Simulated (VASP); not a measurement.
# F (C2/c) in VASP: a series of runs, part 2 of 2

VASP 6.6.1. Earlier steps stand in the parts before.

**4. Single point, PBE**

This run uses another cell than the first one, of 13.01 Å³/atom.

File INCAR:

```
SYSTEM = F
ALGO = Normal
EDIFF = 1E-6
ENCUT = 520
GGA = PE
ISIF = 2
ISMEAR = -1
LASPH = .True.
LCHARG = .False.
LREAL = .False.
LWAVE = .False.
NBANDS = 22
NELM = 80
PREC = Accurate
SIGMA = 0.02
```

File KPOINTS:

```
k-points
0
Gamma
  10 10 4
  0 0 0
```

File POSCAR:

```
F
1.0
    2.4590858950     -1.6304914466      0.1027353268
    2.4590858950      1.6304914466      0.1027353268
   -0.2949167430      0.0000000000      6.4767010582
F
4
Direct
    0.5962741259      0.9035515052      0.5965946784
    0.0964484948      0.4037258741      0.9034053216
    0.4037258741      0.0964484948      0.4034053216
    0.9035515052      0.5962741259      0.0965946784
```

Run with:

```
$ cat potpaw_PBE.64/F/POTCAR > POTCAR
$ mpirun -np 1 vasp_std > vasp.out
```

Run time: 2.1 min. Hardware: 1 thread of Intel Xeon 8259CL, shared host; peak memory 0.22 GiB.

It converged, with:

```
Free energy            : -7.1584 eV
Pressure               : 5.1 GPa
Largest force          : 1.002 eV/Å
Band gap on the k mesh : 2.92 eV
```

Forces in eV/Å, atoms in the order of the input:
```
F   -0.040 -0.435  0.902
F    0.040 -0.435 -0.902
F    0.040  0.435 -0.902
F   -0.040  0.435  0.902
```

Stress tensor (GPa, compression positive):
```
 2.52  0.00 -0.28
 0.00  4.00  0.00
-0.28  0.00  8.79
```

Levels at points of the mesh, in eV from the valence-band top:
```csv
k point,band 10,band 11,band 12,band 13,band 14,band 15,band 16,band 17,band 18,band 19
"(0.00, 0.00, 0.00)",-3.08,-0.50,-0.19,-0.02,0.00,2.92,3.96,10.03,12.60,13.84
"(0.50, 0.00, 0.00)",-3.36,-0.56,-0.55,-0.10,-0.10,3.57,3.57,14.87,14.87,16.82
"(0.50, 0.50, 0.00)",-3.55,-0.96,-0.68,-0.23,-0.20,3.24,3.84,15.35,15.74,16.52
"(0.00, 0.00, 0.50)",-3.10,-0.38,-0.38,-0.01,-0.01,3.42,3.42,10.98,10.98,16.40
"(0.50, 0.00, 0.50)",-3.37,-0.47,-0.47,-0.05,-0.05,3.52,3.52,15.18,15.18,15.65
"(0.50, 0.50, 0.50)",-3.61,-0.56,-0.56,-0.48,-0.48,3.53,3.53,15.79,15.79,16.24
```

Caveat: the stress differs along the axes, from 3 to 9 GPa; this functional lacks dispersion, which holds the molecules together, so the pressure and a relaxed volume are unreliable; forces of over 1 eV/Å act on the atoms, so gaps and moduli don't describe the material at rest.

**5. Single point, PBE (uniaxial x strain +2.1%)**

File INCAR:

```
PREC     = Accurate       # precision mode
ENCUT    = 520            # plane-wave cutoff, eV
EDIFF    = 1E-7           # SCF threshold, eV
ISMEAR   = -1             # smearing method
SIGMA    = 0.02           # smearing width, eV
LREAL    = False          # projectors in reciprocal space
LASPH    = True           # aspherical terms in the spheres
NELM     = 100            # most SCF steps
ALGO     = Normal         # electronic algorithm
ISIF     = 2              # what is computed and relaxed
LWAVE    = False          # write WAVECAR
LCHARG   = False          # write CHGCAR
GGA      = PE             # functional
NBANDS   = 22             # bands
```

File KPOINTS:

```
Automatic mesh
0
Gamma
  10 10 4
```

File POSCAR:

```
F
1.0
    2.5112185160     -1.6304914466      0.1027353268
    2.5112185160      1.6304914466      0.1027353268
   -0.3011689780      0.0000000000      6.4767010582
F
4
Direct
    0.5962741259      0.9035515052      0.5965946784
    0.0964484948      0.4037258741      0.9034053216
    0.4037258741      0.0964484948      0.4034053216
    0.9035515052      0.5962741259      0.0965946784
```

Run with:

```
$ cat potpaw_PBE.64/F/POTCAR > POTCAR
$ mpirun -np 1 vasp_std > vasp.out
```

Run time: 2.6 min. Hardware: 1 thread of Intel Xeon 8259CL, shared host; peak memory 0.22 GiB.

It converged, with:

```yaml
Free_energy: -7.1787 eV
Pressure: 4.7 GPa
Largest_force: 1.006 eV/Å
Band_gap_on_the_k_mesh: 2.93 eV
```

Forces in eV/Å, atoms in the order of the input:
```
F   -0.041 -0.440  0.904
F    0.041 -0.440 -0.904
F    0.041  0.440 -0.904
F   -0.041  0.440  0.904
```

Stress tensor (GPa, compression positive):
```
 1.98  0.00 -0.30
 0.00  3.70  0.00
-0.30  0.00  8.55
```

Levels at points of the mesh, in eV from the valence-band top:
| k point | band 11 | band 12 | band 13 | band 14 | band 15 | band 16 | band 17 | band 18 |
| --- | --- | --- | --- | --- | --- | --- | --- | --- |
| (0.00, 0.00, 0.00) | -0.51 | -0.19 | -0.04 | 0.00 | 2.93 | 3.96 | 9.91 | 12.50 |
| (0.50, 0.00, 0.00) | -0.53 | -0.52 | -0.12 | -0.11 | 3.57 | 3.58 | 14.69 | 14.69 |
| (0.50, 0.50, 0.00) | -0.92 | -0.66 | -0.22 | -0.18 | 3.23 | 3.86 | 15.01 | 15.66 |
| (0.00, 0.00, 0.50) | -0.38 | -0.38 | -0.02 | -0.02 | 3.42 | 3.42 | 10.87 | 10.87 |
| (0.50, 0.00, 0.50) | -0.45 | -0.44 | -0.06 | -0.06 | 3.52 | 3.52 | 15.01 | 15.01 |
| (0.50, 0.50, 0.50) | -0.53 | -0.53 | -0.47 | -0.47 | 3.54 | 3.54 | 15.47 | 15.47 |

Caveat: the cell differs from its parent crystal (uniaxial x strain +2.1%); the stress differs along the axes, from 2 to 9 GPa; this functional lacks dispersion, which holds the molecules together, so the pressure and a relaxed volume are unreliable; forces of over 1 eV/Å act on the atoms, so gaps and moduli don't describe the material at rest. A k mesh can miss the band edges.

**6. The runs side by side**

| cell | gap on the mesh (eV) | pressure (GPa) | largest force (eV/Å) |
| --- | --- | --- | --- |
| a = 2.897, b = 2.897, c = 6.483 Å, angles 90.1, 90.1, 67.0°, 4 atoms, atomic positions A | 2.84 | 5.9 | 1.00 |
| a = 2.933, b = 2.933, c = 6.442 Å, angles 90.2, 90.2, 67.0°, 4 atoms, atomic positions B | 2.90 | 5.5 | 1.01 |
| a = 2.952, b = 2.952, c = 6.483 Å, angles 90.2, 90.2, 67.0°, 4 atoms, atomic positions C | 2.92 | 5.1 | 1.00 |
| a = 2.996, b = 2.996, c = 6.484 Å, angles 90.3, 90.3, 65.9°, 4 atoms, atomic positions C | 2.93 | 4.7 | 1.01 |

Alike in all rows: task single point; level PBE; potentials or basis VASP PAW PBE potentials, release 64 (F); no spin polarisation; k mesh 10 × 10 × 4; cutoff (eV) 520; smearing fermi-dirac 0.02 eV.

Caveats: this functional lacks dispersion, which holds the molecules together, so the pressure and a relaxed volume are unreliable; forces of over 1 eV/Å act on the atoms, so gaps and moduli don't describe the material at rest; the stress differs along the axes, from 3 to 9 GPa (at least some runs); the stress differs along the axes, from 3 to 10 GPa (at least some runs); the stress differs along the axes, from 2 to 9 GPa (at least some runs).

Absolute energies hang on the potentials; compare differences alone.
